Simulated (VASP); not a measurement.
Bi:

```
CELL_PARAMETERS angstrom
-1.99292 1.99292 1.99292
1.99292 -1.99292 1.99292
1.99292 1.99292 -1.99292
ATOMIC_POSITIONS crystal
Bi 0.00000 0.00000 0.00000
```

This isn't the form of Bi at room conditions, which is rhombohedral.

Base run:

- Program: VASP 6.6.1
- Functional: r2SCAN
- Potentials or basis: VASP PAW PBE potentials, release 64 (Bi_d)
- Cutoff: 550 eV
- k mesh: 14 × 14 × 14
- Occupations: gaussian, width 0.05 eV
- Spin: no spin polarisation

Its results: band gap on the k mesh zero (an odd number of electrons rules out a gap without spin polarisation); pressure -1.0 GPa.

**Question.** The run is repeated on the same cell with these changes: functional from r2SCAN to PBE; cutoff from 550 eV to 500 eV; k mesh from 14 × 14 × 14 to 6 × 6 × 6. What comes out?

**Answer.** Band gap on the k mesh zero (an odd number of electrons rules out a gap without spin polarisation); pressure 0.1 GPa.

Several settings changed at once.

Caveats: some runs use coarse meshes; spin-orbit coupling is left out, which moves the levels of the heavy elements; the PAW data sets were made with another functional, which shifts forces and pressure a little (at least some runs).

Wall times: PBE single point, 13 s; r2SCAN single point, 2.6 min. They ran on one MPI rank of Intel Xeon (Emerald Rapids). Launch command: `mpirun -np 1 vasp_std > vasp.out`. This isn't a like-for-like benchmark. The hosts were shared with other jobs.
